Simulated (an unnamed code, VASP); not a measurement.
This is a calculation of Sr2SO for the unnamed code.

File input.yaml:

```yaml
crystal:
  lattice:
    - [4.043237, 0.0, 0.0]
    - [0.0, 4.043237, 0.0]
    - [0.0, 0.0, 5.718]
  atoms:
    - { symbol: Sr, position: [0.5, 0.5, 0.5] }
    - { symbol: Sr, position: [0.0, 0.0, 0.0] }
    - { symbol: S, position: [0.0, 0.0, 0.5] }
    - { symbol: O, position: [0.5, 0.5, 0.0] }
hamiltonian:
  xc: { exchange: pbe, correlation: pbe, exx: { coeff: 0.2, omega: 0.2 } }
  pseudopotentials: { kind: paw }
kpoints:
  mp_grid: { grid: [4, 4, 3] }
scf:
  occupations: { method: fermi_dirac, width: 0.05 }
output:
  forces: true
  stress: true
  eigenvalues: true
```

Potentials or basis: unnamed-code PAW.

Command:

```sh
$ dft run input.yaml --threads 2 --pin off --max-ram 5632MiB --backend cpu --events-out ev --progress --plain --runs-dir out
```

Task: Set up the same calculation for VASP 6.6.1. Potentials there: VASP PAW PBE potentials, release 64 (Sr_sv, S, O).

Result: As run (the cutoff follows the program's own potentials):

File POSCAR:

```
Sr2SO
1.0
    4.0432370000      0.0000000000      0.0000000000
    0.0000000000      4.0432370000      0.0000000000
    0.0000000000      0.0000000000      5.7180000000
Sr S O
2 1 1
Direct
    0.5000000000      0.5000000000      0.5000000000
    0.0000000000      0.0000000000      0.0000000000
    0.0000000000      0.0000000000      0.5000000000
    0.5000000000      0.5000000000      0.0000000000
```

File INCAR.step1:

```
PREC = Accurate
ENCUT = 520
EDIFF = 1E-5
ISMEAR = -1
SIGMA = 0.05
LREAL = False
LASPH = True
NELM = 100
ALGO = Normal
ISIF = 2
LWAVE = True
LCHARG = False
NBANDS = 24
GGA = PE
```

INCAR.step2

```
PREC = Accurate
ENCUT = 520
EDIFF = 1E-6
ISMEAR = -1
SIGMA = 0.05
LREAL = False
LASPH = True
NELM = 100
ALGO = Normal
ISIF = 2
LWAVE = False
LCHARG = False
GGA = PE
LHFCALC = True
AEXX = 0.2
HFSCREEN = 0.2
PRECFOCK = Normal
NBANDS = 24
ISTART = 1
```

The input KPOINTS:

```
Automatic mesh
0
Gamma
  4 4 3
```

Potentials or basis: VASP PAW PBE potentials, release 64 (Sr_sv, S, O).

Run with:

```sh
$ cat potpaw_PBE.64/Sr_sv/POTCAR potpaw_PBE.64/S/POTCAR potpaw_PBE.64/O/POTCAR > POTCAR
$ cp INCAR.step1 INCAR
$ mpirun -np 1 vasp_std > vasp.out
$ cp INCAR.step2 INCAR
$ mpirun -np 1 vasp_std > vasp.out
```

Both were run:

|  | VASP | unnamed code | unnamed code less VASP |
| --- | --- | --- | --- |
| gap on the k mesh at the Fermi level (eV) | 3.16 | 3.19 | +0.026 |
| least direct gap on the mesh (eV) | 3.16 | 3.19 | +0.026 |
| pressure (GPa) | -0.8 | -1.0 | -0.18 |
| traceless stress, the component that is largest in VASP (GPa) | 0.09 | 0.09 | -0.001 |

VASP's potentials were made for PBE, not for PBE-based screened hybrid.

Noted on the unnamed code's run: odd divisions of the mesh miss points on the zone boundary, where band edges often lie, so the gap on the mesh can be too wide.

Cost of the runs:

|  | unnamed code | VASP |
| --- | --- | --- |
| wall time | 7.8 s | not given |
| run on | 2 threads | 1 core |
| processor | AMD EPYC 7R13 (Zen 3) | Intel Xeon 8259CL |
| GPUs | 1 NVIDIA H100 GPU | none |
| launch command | not recorded | `mpirun -np 1 vasp_std > vasp.out` |

Each run was timed once on a shared host, so it is rough. A time includes anything else that the run computed. The unnamed code was a development build.
